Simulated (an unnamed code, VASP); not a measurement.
**Two plane-wave programs on V**

```
CELL_PARAMETERS angstrom
0.00000 3.18836 3.18836
3.18836 0.00000 3.18836
3.18836 3.18836 0.00000
ATOMIC_POSITIONS crystal
V 0.39074 0.39074 0.39074
V 0.39074 0.39074 0.82777
V 0.39074 0.82777 0.39074
V 0.82777 0.39074 0.39074
V 0.85926 0.85926 0.42223
V 0.85926 0.85926 0.85926
V 0.85926 0.42223 0.85926
V 0.42223 0.85926 0.85926
```

Alike in both runs: task relaxation of cell and atoms; functional PBE; k mesh 6 × 6 × 6; occupations gaussian, width 0.1 eV; collinear spin.

|  | VASP | unnamed code |
| --- | --- | --- |
| version | VASP 6.6.1 | unnamed code |
| potentials or method | VASP PAW PBE potentials, release 64 (V_sv) | scalar-relativistic, plane waves, PAW |
| plane-wave cutoff (eV) | 600 | 420 |
| valence electrons in the cell | 104 | 104 |

```tsv
	VASP	unnamed code	unnamed code less VASP
gap on the k mesh at the Fermi level, each at its own relaxed structure (eV)	none	none	-
net moment per atom (μB)	0.00	0.00	0.000
relaxed volume (Å³/atom)	13.81	13.89	+0.075
relaxed length of the cell vector where the two differ most in proportion (Å)	5.386	5.396	+0.0097
```

A gap of «none» marks a metal or a gap that the smearing closes. The unnamed code's warnings: seeded moment not kept.

Noted on VASP's run: the volume moved by over 15 %.

Time and hardware:

- unnamed code: 129 s of wall time on 1 thread of an Arm Neoverse V2, started by `dft run input.yaml --threads 1 --pin off --max-ram 2560MiB --backend cpu --events-out ev --progress --plain --runs-dir out`.

Each run was timed once on a host shared with other jobs, which can slow it. The unnamed code's time covers its whole relaxation, of 10 steps. The unnamed code was a development build. These times show the scale of the cost.
